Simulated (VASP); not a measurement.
Wanted: the native input for a VASP 6.6.1 run.

```yaml
Task: relaxation of cell and atoms
Functional: PBEsol
Potentials_or_basis: VASP PAW PBE potentials, release 64 (Al, O)
Cutoff: 800 eV
k_mesh: 6 × 3 × 9
Occupations: fermi-dirac, width 0.05 eV
Spin: no spin polarisation
Dipole_correction: no
Second_try: not_converged
Further_INCAR_settings: ALGO = All; EDIFF = 1e-07; IBRION = 2; EDIFFG = -0.01; NSW = 60; ISIF = 3
```

The structure of Al2O3 lies in POSCAR:

```
Al2O3
1.0
    4.6137770000      0.0000000000      0.0000000000
    0.0000000000      9.5632790000      0.0000000000
    0.0000000000      0.0000000000      3.1198620000
Al O
4 6
Direct
    0.9829750000      0.8245730000      0.0000000000
    0.0170250000      0.1754270000      0.0000000000
    0.4829750000      0.6754270000      0.5000000000
    0.5170250000      0.3245730000      0.5000000000
    0.5000000000      0.5000000000      0.5000000000
    0.1236350000      0.7530500000      0.5000000000
    0.3763650000      0.2530500000      0.0000000000
    0.6236350000      0.7469500000      0.0000000000
    0.0000000000      0.0000000000      0.0000000000
    0.8763650000      0.2469500000      0.5000000000
```

These files were run (other wordings do the same):

INCAR

```
ALGO = All ; EDIFF = 1E-7
EDIFFG = -0.01 ; ENCUT = 800
GGA = PS ; GGA_COMPAT = False
IBRION = 2 ; ISEARCH = 1
ISIF = 3 ; ISMEAR = -1
KPAR = 4 ; LASPH = True
LCHARG = False ; LREAL = False
LWAVE = False ; NELM = 300
NELMIN = 4 ; NSW = 60
PREC = Accurate ; SIGMA = 0.05
```

KPOINTS

```
k-points
0
Gamma
  6 3 9
```

Potentials or basis: VASP PAW PBE potentials, release 64 (Al, O).

Run with:

```bash
$ cat potpaw_PBE.64/Al/POTCAR potpaw_PBE.64/O/POTCAR > POTCAR
$ mpirun -np 4 vasp_std > vasp.out
```

Results of the run:

- Relaxed volume: 13.62 Å³/atom
- Relaxed cell: a = 4.682 Å, b = 9.680 Å, c = 3.006 Å, α = 90.00°, β = 90.00°, γ = 90.00°
- Space group after relaxing (to 0.1 Å): Pnnm (No. 58)
- Energy gained by relaxing: 19.3 meV/atom
- Ionic steps: 47
- Pressure after relaxing: 0.0 GPa
- Largest force after relaxing: 0.010 eV/Å
- Band gap on the k mesh: 3.39 eV

Caveat: the PAW data sets were made with another functional, which shifts forces and pressure a little.

Run time: 26 min on 4 MPI ranks on Intel(R) Xeon(R) 6975P-C (Granite Rapids), on a shared host, peak memory 0.78 GiB a rank.
